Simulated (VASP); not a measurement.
TePt2:

```
Te Pt
1.0
     4.50000    0.00000    0.00000
    -2.25000    3.89711    0.00000
     0.00000    0.00000    7.25000
Te Pt
2 4
Direct
  0.66667 0.33333 0.75000
  0.33333 0.66667 0.25000
  0.33333 0.66667 0.75000
  0.00000 0.00000 0.50000
  0.66667 0.33333 0.25000
  0.00000 0.00000 0.00000
```

* Program: VASP 6.6.1
* Task: relaxation of cell and atoms
* Functional: PBE
* Potentials or basis: VASP PAW PBE potentials, release 64 (Te, Pt)
* Cutoff: 500 eV
* k mesh: 4 × 4 × 3
* Occupations: gaussian, width 0.2 eV
* Spin: no spin polarisation

At the start: pressure -7.4 GPa; volume 21.19 Å³/atom.

Problem. How do energy, volume and symmetry change on relaxing?

Solution. Over 11 steps the energy falls by 195.1 meV/atom and the volume is 18.48 Å³/atom (-12.8 %); space group P6_3/mmc (No. 194, to 0.1 Å) before and after.

Step by step:
| step | energy change (eV) | largest force (eV/Å) | pressure (GPa) | volume (Å³) |
| --- | --- | --- | --- | --- |
| 1 | 0.0000 | 0.0000 | -7.36 | 127.14 |
| 2 | -0.1205 | 0.0000 | 11.22 | 110.01 |
| 3 | -0.2896 | 0.0000 | 1.75 | 116.85 |
| 4 | -0.6070 | 0.0000 | 2.16 | 113.59 |
| 5 | -0.6184 | 0.0000 | 18.11 | 101.76 |
| 6 | -0.8468 | 0.0000 | 3.90 | 110.25 |
| 7 | -0.9870 | 0.0000 | 8.43 | 106.21 |
| 8 | -1.1657 | 0.0000 | 1.54 | 110.14 |
| 9 | -1.1671 | 0.0000 | 0.91 | 110.59 |
| 10 | -1.1671 | 0.0000 | 1.03 | 110.50 |
| 11 | -1.1705 | 0.0000 | 0.43 | 110.90 |

Final structure:
```yaml
crystal:
  lattice:
    - [4.74673, 0.00000, 0.00000]
    - [-2.37336, 4.11079, 0.00000]
    - [0.00000, 0.00000, 5.68320]
  atoms:
    - { symbol: Te, position: [0.66667, 0.33333, 0.75000] }
    - { symbol: Te, position: [0.33333, 0.66667, 0.25000] }
    - { symbol: Pt, position: [0.33333, 0.66667, 0.75000] }
    - { symbol: Pt, position: [0.00000, 0.00000, 0.50000] }
    - { symbol: Pt, position: [0.66667, 0.33333, 0.25000] }
    - { symbol: Pt, position: [0.00000, 0.00000, 0.00000] }
```

Caveat: the k points lie up to 0.38 Å⁻¹ apart in the final cell, too coarse for converged energies and pressures of a metal; a cell axis changed by over 15 % at a fixed basis, so the end point is rough.

The PBE cell relaxation behind this (6 atoms in its input) needed 7.1 min of wall time on one MPI rank of Intel Xeon 8481C. Command: `mpirun -np 1 vasp_std > vasp.out`. The host was shared with other jobs.
